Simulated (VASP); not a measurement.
CsH: single point with PBE

The system is CsH.

```
Cs H
1.0
     4.36823    0.00000    0.00000
    -2.18411    3.78300    0.00000
     0.00000    0.00000    7.84906
Cs H
2 2
Cartesian
  0.0000 0.0000 0.0000
  0.0000 0.0000 3.9245
  0.0000 2.5220 1.9623
  2.1841 1.2610 5.8868
```

```yaml
Program: VASP 6.6.1
Task: single point
Functional: PBE
Potentials_or_basis: VASP PAW PBE potentials, release 64 (Cs_sv, H)
Cutoff: 500 eV
k_mesh: 6 × 6 × 2
Occupations: fermi-dirac, width 0.001 eV
Spin: no spin polarisation
```

| Property | Result |
| --- | --- |
| Pressure | 0.3 GPa |
| Band gap on the k mesh | 2.27 eV |

Levels at points of the mesh, in eV from the valence-band top:
```tsv
k point	band 8	band 9	band 10	band 11	band 12	band 13
(0.00, 0.00, 0.00)	-7.79	-1.69	-0.13	2.58	3.61	4.96
(0.50, 0.00, 0.00)	-7.70	-1.15	0.00	2.27	3.58	3.99
(0.00, 0.00, 0.50)	-7.97	-0.97	-0.97	3.57	3.57	5.34
(0.50, 0.00, 0.50)	-8.15	-0.61	-0.61	2.98	2.98	5.31
```

It took 38 s on 1 thread of Intel(R) Xeon(R) Processor (Emerald Rapids), with other jobs on the host, peak memory 0.24 GiB.

Caveat: spin-orbit coupling is left out, which moves the levels of the heavy elements. A k mesh can miss the band edges.
